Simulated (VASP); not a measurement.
Wanted: the native input for a VASP 6.6.1 run.

```yaml
Task: single point
Functional: BLYP
Potentials_or_basis: VASP PAW PBE potentials, release 64 (Co)
Cutoff: 520 eV
k_mesh: 12 × 12 × 17
Occupations: fermi-dirac, width 0.1 eV
Spin: no spin polarisation
Dipole_correction: no
Further_INCAR_settings: ALGO = Normal; EDIFF = 1e-07; NBANDS = 20
```

The structure of Co lies in POSCAR:

```
Co
1.0
    3.9651980975      0.0000000000      0.0000000000
   -1.9825990488      3.4339622835      0.0000000000
    0.0000000000      0.0000000000      2.4364600606
Co
3
Direct
    0.0000000000      0.0000000000      0.0000000000
    0.3333333333      0.6666666667      0.5000000000
    0.6666666667      0.3333333333      0.5000000000
```

This isn't the form of Co at room conditions, which is hcp.

The input as run:

INCAR

```
SYSTEM = Co
AGGAC    = 1.0          
AGGAX    = 1.0          
ALDAC    = 0.0          
ALDAX    = 1.0          
ALGO     = Normal         ! electronic algorithm
EDIFF    = 1E-7           ! SCF threshold, eV
ENCUT    = 520            ! plane-wave cutoff, eV
GGA      = B5             ! functional
ISIF     = 2              ! what is computed and relaxed
ISMEAR   = -1             ! smearing method
LASPH    = .TRUE.         ! aspherical terms in the spheres
LCHARG   = .TRUE.         ! write CHGCAR
LELF     = .TRUE.         ! ELF
LREAL    = .FALSE.        ! projectors in reciprocal space
LVHAR    = .TRUE.       
LWAVE    = .FALSE.        ! write WAVECAR
NBANDS   = 20             ! bands
NELM     = 100            ! most SCF steps
PREC     = Accurate       ! precision mode
SIGMA    = 0.1            ! smearing width, eV
```

KPOINTS

```
k-points
0
G
  12 12 17
  0 0 0
```

Potentials or basis: VASP PAW PBE potentials, release 64 (Co).

The run is started by

```sh
$ cat potpaw_PBE.64/Co/POTCAR > POTCAR
$ mpirun -np 1 vasp_std > vasp.out
```

Results of the run:

```json
{
 "Pressure": "-0.2 GPa",
 "Band gap on the k mesh": "zero (an odd number of electrons rules out a gap without spin polarisation)"
}
```

Caveat: the PAW data sets were made with another functional, which shifts forces and pressure a little; the run has no spin polarisation.

Run time: 93 s on 1 thread of AMD EPYC 9R45 96-Core Processor (Zen 5) (shared host), peak memory 0.18 GiB.
